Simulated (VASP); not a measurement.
Write the native input for VASP 6.6.1 that does the following.

| Quantity | Value |
| --- | --- |
| Task | single point |
| Functional | PBE |
| Potentials or basis | VASP PAW PBE potentials, release 64 (Ru_pv, S) |
| Cutoff | 500 eV |
| k mesh | 3 × 3 × 3 |
| Occupations | gaussian, width 0.15 eV |
| Spin | collinear spin, ferromagnetic start |
| Starting moments | [1.0, 1.0, 0.0, 0.0, 0.0] μB |
| Dipole correction | no |
| Further INCAR settings | ALGO = Normal; EDIFF = 1e-06; NBANDS = 35 |

The structure of Ru2S3 lies in POSCAR:

```
Ru2S3
1.0
    4.5942535899      0.0000000000      0.0000000000
    0.0000000000      4.5942535899      0.0000000000
    0.0000000000      0.0000000000      4.5942535899
Ru S
2 3
Direct
    0.5000000000      0.5000000000      0.5000000000
    0.0000000000      0.0000000000      0.0000000000
    0.5000000000      0.0000000000      0.0000000000
    0.0000000000      0.5000000000      0.0000000000
    0.0000000000      0.0000000000      0.5000000000
```

The cell was generated, and may not be a known phase.

These files were run (other wordings do the same):

INCAR

```
PREC = Accurate
ENCUT = 500
EDIFF = 1E-6
ISMEAR = 0
SIGMA = 0.15
LREAL = False
LASPH = True
NELM = 200
ALGO = Normal
ISIF = 2
LWAVE = False
LCHARG = False
ISPIN = 2
MAGMOM = 1 1 0 0 0
LORBIT = 11
LMAXMIX = 4
GGA = PE
NBANDS = 35
GGA_COMPAT = False
```

KPOINTS

```
regular mesh
0
Gamma
  3 3 3
```

Potentials or basis: VASP PAW PBE potentials, release 64 (Ru_pv, S).

The run is started by

```console
$ cat potpaw_PBE.64/Ru_pv/POTCAR potpaw_PBE.64/S/POTCAR > POTCAR
$ mpirun -np 1 vasp_std > vasp.out
```

It gave:

- Pressure: -0.4 GPa
- Net moment: 1.70 μB per cell
- Site moments: Ru +2.52, -0.85; S -0.00 μB
- Valence electrons inside the program's atomic spheres: Ru 12.04, 12.70; S 3.65

Caveat: the k points lie up to 0.46 Å⁻¹ apart.

Wall time 50 s on 1 thread of Intel(R) Xeon(R) Processor (Emerald Rapids), on a shared host, peak memory 0.24 GiB.
